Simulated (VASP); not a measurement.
# SnSO in VASP: notebook

The runs below take SnSO through single point, with LDA, PBEsol, PBE.

Everything below comes from runs of VASP 6.6.1. Logs are shortened: lines on timing, memory, paths and dates and some standing lists are left out, and cuts for length are marked.

**1. The cell of the first run**

The cell holds a slab with vacuum, 3 atoms: a = 3.286 Å, b = 3.286 Å, c = 29.507 Å, α = 90.00°, β = 90.00°, γ = 120.00°.

**2. Single point, LDA**

File INCAR:

```
SYSTEM = SnSO
PREC = Accurate ; ENCUT = 520
EDIFF = 1E-6 ; ISMEAR = -1
SIGMA = 0.02 ; LREAL = .False.
LASPH = .True. ; NELM = 100
ALGO = Normal ; ISIF = 2
LWAVE = .False. ; LCHARG = .False.
LDIPOL = .True. ; IDIPOL = 3
DIPOL = 0.5 0.5 0.305 ; GGA = CA
NBANDS = 20
```

File KPOINTS:

```
regular mesh
0
Gamma
  12 12 1
  0 0 0
```

File POSCAR:

```
SnSO
1.0
    3.2862008271      0.0000000000      0.0000000000
   -1.6431004136      2.8459333982      0.0000000000
    0.0000000000      0.0000000000     29.5065667984
Sn O S
1 1 1
Direct
    0.3333333333      0.6666666667      0.3122990457
    0.6666666667      0.3333333333      0.3484436734
    0.6666666667      0.3333333333      0.2543078249
```

Potentials or basis: VASP PAW LDA potentials, release 64 (Sn_d, O, S).

The run is started by

```console
$ cat potpaw_LDA.64/Sn_d/POTCAR potpaw_LDA.64/O/POTCAR potpaw_LDA.64/S/POTCAR > POTCAR
$ mpirun -np 1 vasp_std > vasp.out
```

OUTCAR:

```text
SYSTEM = SnSO
   PREC = Accurate
   ENCUT = 520
   EDIFF = 1E-6
   ISMEAR = -1
   LREAL = .False.
   LASPH = .True.
   NELM = 100
   ISIF = 2
   GGA = CA

 ion  position               nearest neighbor table
   1  0.333  0.667  0.312-   2 2.18   2 2.18   2 2.18   3 2.55   3 2.55   3 2.55
   2  0.667  0.333  0.348-   1 2.18   1 2.18   1 2.18
   3  0.667  0.333  0.254-   1 2.55   1 2.55   1 2.55

  LATTYP: Found a hexagonal cell.
 ALAT       =     3.2862008271
 C/A-ratio  =     8.9789298801

  Lattice vectors:

 A1 = (   3.2862008271,   0.0000000000,   0.0000000000)
 A2 = (  -1.6431004136,   2.8459333982,   0.0000000000)
 A3 = (   0.0000000000,   0.0000000000,  29.5065667984)

Analysis of symmetry for initial positions (statically):
=====================================================================
 Subroutine PRICEL returns:
 Original cell was already a primitive cell.

 Routine SETGRP: Setting up the symmetry group for a
 hexagonal supercell.

 Subroutine GETGRP returns: Found  6 space group operations
 (whereof  6 operations were pure point group operations)
 out of a pool of 24 trial point group operations.

The static configuration has the point symmetry C_3v.

Analysis of symmetry for dynamics (positions and initial velocities):
=====================================================================
 Subroutine PRICEL returns:
 Original cell was already a primitive cell.

 Routine SETGRP: Setting up the symmetry group for a
 hexagonal supercell.

 Subroutine GETGRP returns: Found  6 space group operations
 (whereof  6 operations were pure point group operations)
 out of a pool of 24 trial point group operations.

The dynamic configuration has the point symmetry C_3v.

 Subroutine INISYM returns: Found  6 space group operations
 (whereof  6 operations are pure point group operations),
 and found     1 'primitive' translations

----------------------------------------------------------------------------------------

                                     Primitive cell

  volume of cell :     275.9545

  direct lattice vectors                    reciprocal lattice vectors
     3.286200827  0.000000000  0.000000000     0.304302766  0.175689284  0.000000000
    -1.643100414  2.845933398  0.000000000     0.000000000  0.351378567  0.000000000
     0.000000000  0.000000000 29.506566798     0.000000000  0.000000000  0.033890761

  length of vectors
     3.286200827  3.286200827 29.506566798     0.351378567  0.351378567  0.033890761

  position of ions in fractional coordinates (direct lattice)
     0.333333333  0.666666667  0.312299046
     0.666666667  0.333333333  0.348443673
     0.666666667  0.333333333  0.254307825

  ion indices of the primitive-cell ions
   primitive index   ion index
                 1           1
                 2           2
                 3           3

----------------------------------------------------------------------------------------

 KPOINTS: regular mesh

Automatic generation of k-mesh.
 Grid dimensions read from file:
 generate k-points for:   12   12    1

 Generating k-lattice:

  Cartesian coordinates                     Fractional coordinates (reciprocal lattice)
     0.025358564  0.014640774  0.000000000     0.083333333 -0.000000000  0.000000000
     0.000000000  0.029281547  0.000000000     0.000000000  0.083333333  0.000000000
     0.000000000  0.000000000  0.033890761     0.000000000  0.000000000  1.000000000

  Length of vectors
     0.029281547  0.029281547  0.033890761

  Shift w.r.t. Gamma in fractional coordinates (k-lattice)
     0.000000000  0.000000000  0.000000000

 Subroutine IBZKPT returns following result:
 ===========================================

 Found     19 irreducible k-points:

 Following reciprocal coordinates:
            Coordinates               Weight
  0.000000  0.000000  0.000000      1.000000
  0.083333 -0.000000  0.000000      6.000000
  0.166667  0.000000  0.000000      6.000000
  0.250000  0.000000  0.000000      6.000000
  0.333333 -0.000000  0.000000      6.000000
  0.416667  0.000000  0.000000      6.000000
[... 11 lines left out ...]
  0.333333  0.250000  0.000000     12.000000
  0.333333  0.333333  0.000000      2.000000
   k-points           NKPTS =     19   k-points in BZ     NKDIM =     19   number of bands    NBANDS=     20
   number of dos      NEDOS =    301   number of ions     NIONS =      3
   total plane-waves  NPLWV = 129024
   dimension x,y,z NGX =    24 NGY =   24 NGZ =  224
   dimension x,y,z NGXF=    48 NGYF=   48 NGZF=  448
   ions per type =               1   1   1
   NGX,Y,Z   is equivalent  to a cutoff of  12.14, 12.14, 12.62 a.u.
   NGXF,Y,Z  is equivalent  to a cutoff of  24.28, 24.28, 25.24 a.u.
 SYSTEM =  SnSO
   PREC   = accura    normal or accurate (medium, high low for compatibility)
   ISTART =      0    job   : 0-new  1-cont  2-samecut
   ICHARG =      2    charge: 1-file 2-atom 10-const
   ISPIN  =      1    spin polarized calculation?
[... 90 lines left out ...]
      2     -25.9378      2.00000
      3     -25.8918      2.00000
      4     -25.8382      2.00000
      5     -25.7996      2.00000
      6     -22.6636      2.00000
[... 12 lines left out ...]
     19       3.0180      0.00000
     20       3.1335      0.00000

 k-point     4 :       0.2500    0.0000    0.0000
  band No.  band energies     occupation
      1     -26.1481      2.00000
      2     -25.9140      2.00000
      3     -25.8855      2.00000
      4     -25.8187      2.00000
      5     -25.8082      2.00000
      6     -22.3665      2.00000
[... 12 lines left out ...]
     19       3.3483      0.00000
     20       3.4964      0.00000

 k-point     5 :       0.3333   -0.0000    0.0000
  band No.  band energies     occupation
      1     -26.2209      2.00000
      2     -25.9527      2.00000
      3     -25.8360      2.00000
      4     -25.8132      2.00000
      5     -25.7789      2.00000
      6     -22.0493      2.00000
[... 12 lines left out ...]
     19       3.9845      0.00000
     20       4.2214      0.00000

 k-point     6 :       0.4167    0.0000    0.0000
  band No.  band energies     occupation
      1     -26.2730      2.00000
      2     -25.9797      2.00000
      3     -25.8276      2.00000
      4     -25.7886      2.00000
      5     -25.7496      2.00000
      6     -21.8007      2.00000
[... 12 lines left out ...]
     19       4.5499      0.00000
     20       5.2412      0.00000

 k-point     7 :       0.5000    0.0000    0.0000
  band No.  band energies     occupation
      1     -26.2918      2.00000
      2     -25.9893      2.00000
      3     -25.8293      2.00000
      4     -25.7747      2.00000
      5     -25.7390      2.00000
      6     -21.7056      2.00000
[... 12 lines left out ...]
     19       5.2925      0.00000
     20       5.4689      0.00000
[... 162 lines left out ...]
 k-point    15 :       0.3333    0.1667    0.0000
  band No.  band energies     occupation
      1     -26.2474      2.00000
      2     -25.9590      2.00000
      3     -25.8549      2.00000
      4     -25.8292      2.00000
      5     -25.7427      2.00000
      6     -21.7031      2.00000
[... 12 lines left out ...]
     19       4.8737      0.00000
     20       5.6189      0.00000

 k-point    16 :       0.4167    0.1667    0.0000
  band No.  band energies     occupation
      1     -26.2608      2.00000
      2     -25.9646      2.00000
      3     -25.8568      2.00000
      4     -25.8151      2.00000
      5     -25.7419      2.00000
      6     -21.6188      2.00000
[... 12 lines left out ...]
     19       5.5285      0.00000
     20       5.8153      0.00000

 k-point    17 :       0.2500    0.2500    0.0000
  band No.  band energies     occupation
      1     -26.2301      2.00000
      2     -25.9421      2.00000
      3     -25.8703      2.00000
      4     -25.8506      2.00000
      5     -25.7432      2.00000
      6     -21.7022      2.00000
[... 12 lines left out ...]
     19       5.0049      0.00000
     20       5.4326      0.00000

 k-point    18 :       0.3333    0.2500    0.0000
  band No.  band energies     occupation
      1     -26.2405      2.00000
      2     -25.9383      2.00000
      3     -25.8750      2.00000
      4     -25.8494      2.00000
      5     -25.7446      2.00000
      6     -21.5682      2.00000
[... 12 lines left out ...]
     19       5.4476      0.00000
     20       5.7586      0.00000

 k-point    19 :       0.3333    0.3333    0.0000
  band No.  band energies     occupation
      1     -26.2361      2.00000
      2     -25.9209      2.00000
      3     -25.8841      2.00000
      4     -25.8649      2.00000
      5     -25.7476      2.00000
      6     -21.5178      2.00000
[... 12 lines left out ...]
     19       5.8349      0.00000
     20       6.2474      0.00000

------------------------ aborting loop because EDIFF is reached ----------------------------------------

 vacuum level on the upper side and lower side of the slab       (xc-potential included)         0.291        -0.306

  FORCE on cell =-STRESS in cart. coord.  units (eV):
  Direction    XX          YY          ZZ          XY          YZ          ZX
  --------------------------------------------------------------------------------------
  -------------------------------------------------------------------------------------
  Total        0.0955808      0.0955808      0.0207546     -0.0000000      0.0000000      0.0000000
  in kB        0.5549370      0.5549370      0.1205003     -0.0000000      0.0000000      0.0000000
  external PRESSURE =       0.4101248 kB  Pullay stress =       0.0000000 kB

 VOLUME and BASIS-vectors are now :
 -----------------------------------------------------------------------------
  energy-cutoff  :      520.00
  volume of cell :      275.95
      direct lattice vectors                 reciprocal lattice vectors
     3.286200827  0.000000000  0.000000000     0.304302766  0.175689284  0.000000000
    -1.643100414  2.845933398  0.000000000     0.000000000  0.351378567  0.000000000
     0.000000000  0.000000000 29.506566798     0.000000000  0.000000000  0.033890761

 POSITION                                       TOTAL-FORCE (eV/Angst)
 -----------------------------------------------------------------------------------
     -0.00000      1.89729      9.21487        -0.000000      0.000000     -0.061072
      1.64310      0.94864     10.28138        -0.000000      0.000000      0.058624
      1.64310      0.94864      7.50375         0.000000     -0.000000      0.002448
 -----------------------------------------------------------------------------------
    total drift:                               -0.000001     -0.000000     -0.000831

  FREE ENERGIE OF THE ION-ELECTRON SYSTEM (eV)
  ---------------------------------------------------
  free  energy   TOTEN  =       -16.1833817420 eV

  energy  without entropy=      -16.1819492808  energy(sigma->0) =      -16.18266551

 vacuum level on the upper side and lower side of the slab         2.624         2.017
```

It took 2.4 min on 1 thread of AMD EPYC 9755, shared host; peak memory 0.3 GiB.

Results:

- Free energy: -16.1834 eV
- Largest force: 0.061 eV/Å
- Band gap on the k mesh: zero (bands 13 and 14 overlap by 0.12 eV)

Forces in eV/Å, atoms in the order of the input:
```
Sn   0.000  0.000 -0.061
O    0.000  0.000  0.059
S    0.000  0.000  0.002
```

Levels at points of the mesh, in eV from the Fermi level:
| k point | band 9 | band 10 | band 11 | band 12 | band 13 | band 14 | band 15 | band 16 | band 17 | band 18 |
| --- | --- | --- | --- | --- | --- | --- | --- | --- | --- | --- |
| (0.00, 0.00, 0.00) | -3.35 | -3.35 | -2.33 | -0.62 | 0.14 | 0.14 | 4.61 | 5.61 | 6.15 | 6.39 |
| (0.50, 0.00, 0.00) | -5.19 | -4.71 | -4.32 | -1.31 | -1.05 | 1.00 | 2.30 | 5.31 | 6.96 | 7.72 |

Caveat: spin-orbit coupling is left out, which moves the levels of the heavy elements.

**3. Single point, PBEsol**

This run uses another cell than the first one.

File INCAR:

```
SYSTEM = SnSO
PREC = Accurate ; ENCUT = 520
EDIFF = 1E-7 ; ISMEAR = -1
SIGMA = 0.02 ; LREAL = .False.
LASPH = .True. ; NELM = 100
ALGO = Normal ; ISIF = 2
LWAVE = .False. ; LCHARG = .False.
LDIPOL = .True. ; IDIPOL = 3
DIPOL = 0.5 0.5 0.305 ; GGA = PS
NBANDS = 20
```

KPOINTS is that of step 2.

File POSCAR:

```
SnSO
1.0
    3.3144219488      0.0000000000      0.0000000000
   -1.6572109744      2.8703736065      0.0000000000
    0.0000000000      0.0000000000     29.5065667984
Sn O S
1 1 1
Direct
    0.3333333333      0.6666666667      0.3119567173
    0.6666666667      0.3333333333      0.3489561048
    0.6666666667      0.3333333333      0.2541377219
```

Potentials or basis: VASP PAW PBE potentials, release 64 (Sn_d, O, S).

The run is started by

```console
$ cat potpaw_PBE.64/Sn_d/POTCAR potpaw_PBE.64/O/POTCAR potpaw_PBE.64/S/POTCAR > POTCAR
$ mpirun -np 1 vasp_std > vasp.out
```

Run time: 5.3 min. Hardware: 1 thread of AMD EPYC 9755, shared host; peak memory 0.45 GiB.

The run converged. Its results:

- Free energy: -15.2957 eV
- Largest force: 0.038 eV/Å
- Band gap on the k mesh: zero (bands 13 and 14 overlap by 0.10 eV)

Forces on the atoms (eV/Å):
```
Sn   0.000  0.000 -0.030
O    0.000  0.000  0.038
S    0.000  0.000 -0.009
```

Levels at points of the mesh, in eV from the Fermi level:
```tsv
k point	band 10	band 11	band 12	band 13	band 14	band 15	band 16	band 17
(0.00, 0.00, 0.00)	-3.15	-2.17	-0.53	0.10	0.10	4.64	5.55	6.05
(0.50, 0.00, 0.00)	-4.60	-4.08	-1.22	-1.05	1.04	2.36	5.35	6.92
```

Caveat: the PAW data sets were made with another functional, which shifts forces and pressure a little; spin-orbit coupling is left out, which moves the levels of the heavy elements.

**4. Single point, PBE**

This run uses another cell than the first one.

File INCAR:

```
SYSTEM = SnSO
ALGO = Normal
DIPOL = 0.5 0.5 0.305
EDIFF = 1E-6
ENCUT = 520
GGA = PE
IDIPOL = 3
ISIF = 2
ISMEAR = -1
LASPH = .TRUE.
LCHARG = .FALSE.
LDIPOL = .TRUE.
LREAL = .FALSE.
LWAVE = .FALSE.
NBANDS = 20
NELM = 80
PREC = Accurate
SIGMA = 0.02
```

File KPOINTS:

```
k-points
0
G
  12 12 1
  0 0 0
```

File POSCAR:

```
SnSO
1.0
    3.3271577675      0.0000000000      0.0000000000
   -1.6635788838      2.8814031491      0.0000000000
    0.0000000000      0.0000000000     29.5065667984
Sn O S
1 1 1
Direct
    0.3333333333      0.6666666667      0.3117137729
    0.6666666667      0.3333333333      0.3486694402
    0.6666666667      0.3333333333      0.2546673308
```

The run is started by

```console
$ cat potpaw_PBE.64/Sn_d/POTCAR potpaw_PBE.64/O/POTCAR potpaw_PBE.64/S/POTCAR > POTCAR
$ mpirun -np 1 vasp_std > vasp.out
```

It took 3.7 min on 1 thread of AMD EPYC 9755, shared host; peak memory 0.45 GiB.

It converged, with:

- Free energy: -14.2104 eV
- Largest force: 0.454 eV/Å
- Band gap on the k mesh: zero (bands 13 and 14 overlap by 0.01 eV)

Forces on the atoms (eV/Å):
```
Sn   0.000  0.000  0.009
O    0.000  0.000  0.445
S    0.000  0.000 -0.454
```

Levels at points of the mesh, in eV from the Fermi level:
```tsv
k point	band 11	band 12	band 13	band 14	band 15	band 16
(0.00, 0.00, 0.00)	-2.07	-0.46	0.04	0.04	4.68	5.51
(0.50, 0.00, 0.00)	-4.02	-1.15	-1.07	1.15	2.50	5.43
```

Caveat: spin-orbit coupling is left out, which moves the levels of the heavy elements.

**5. Single point, LDA**

This run uses another cell than the first one.

File INCAR:

```
SYSTEM = SnSO
ALGO     = Normal         ! electronic algorithm
DIPOL    = 0.5 0.5 0.305
EDIFF    = 1E-7           ! SCF threshold, eV
ENCUT    = 520            ! plane-wave cutoff, eV
GGA      = CA             ! functional
IDIPOL   = 3            
ISIF     = 2              ! what is computed and relaxed
ISMEAR   = -1             ! smearing method
LASPH    = .True.         ! aspherical terms in the spheres
LCHARG   = .False.        ! write CHGCAR
LDIPOL   = .True.       
LREAL    = .False.        ! projectors in reciprocal space
LWAVE    = .False.        ! write WAVECAR
NBANDS   = 20             ! bands
NELM     = 60             ! most SCF steps
PREC     = Accurate       ! precision mode
SIGMA    = 0.02           ! smearing width, eV
```

File KPOINTS:

```
k-points
0
Gamma
  12 12 1
  0 0 0
```

POSCAR is that of step 4.

Potentials or basis: VASP PAW LDA potentials, release 64 (Sn_d, O, S).

The run is started by

```console
$ cat potpaw_LDA.64/Sn_d/POTCAR potpaw_LDA.64/O/POTCAR potpaw_LDA.64/S/POTCAR > POTCAR
$ mpirun -np 1 vasp_std > vasp.out
```

Wall time 4 min (1 thread of AMD EPYC 9755, shared host); peak memory 0.36 GiB.

Results (log left out):

| Property | Result |
| --- | --- |
| Free energy | -16.1697 eV |
| Largest force | 0.218 eV/Å |
| Band gap on the k mesh | zero (bands 13 and 14 overlap by 0.07 eV) |

Forces on the atoms (eV/Å):
```
Sn   0.000  0.000  0.218
O    0.000  0.000 -0.179
S    0.000  0.000 -0.038
```

Levels at points of the mesh, in eV from the Fermi level:
```csv
k point,band 11,band 12,band 13,band 14,band 15,band 16
"(0.00, 0.00, 0.00)",-2.03,-0.51,0.08,0.08,4.59,5.71
"(0.50, 0.00, 0.00)",-4.00,-1.09,-1.04,1.06,2.45,5.31
```

Caveat: spin-orbit coupling is left out, which moves the levels of the heavy elements.

**6. The runs side by side**

```csv
level,potentials or basis,cell,gap on the mesh (eV),largest force (eV/Å)
LDA,"VASP PAW LDA potentials, release 64 (Sn_d, O, S)","a = 3.286, b = 3.286, c = 29.507 Å, angles 90.0, 90.0, 120.0°, 3 atoms, atomic positions A",none,0.06
PBEsol,"VASP PAW PBE potentials, release 64 (Sn_d, O, S)","a = 3.314, b = 3.314, c = 29.507 Å, angles 90.0, 90.0, 120.0°, 3 atoms, atomic positions B",none,0.04
PBE,"VASP PAW PBE potentials, release 64 (Sn_d, O, S)","a = 3.327, b = 3.327, c = 29.507 Å, angles 90.0, 90.0, 120.0°, 3 atoms, atomic positions C",none,0.45
LDA,"VASP PAW LDA potentials, release 64 (Sn_d, O, S)","a = 3.327, b = 3.327, c = 29.507 Å, angles 90.0, 90.0, 120.0°, 3 atoms, atomic positions C",none,0.22
```

Alike in all rows: task single point; no spin polarisation; k mesh 12 × 12 × 1; cutoff (eV) 520; smearing fermi-dirac 0.02 eV.

Caveats: spin-orbit coupling is left out, which moves the levels of the heavy elements; the PAW data sets were made with another functional, which shifts forces and pressure a little (at least some runs).

Absolute energies hang on the potentials; compare differences alone.
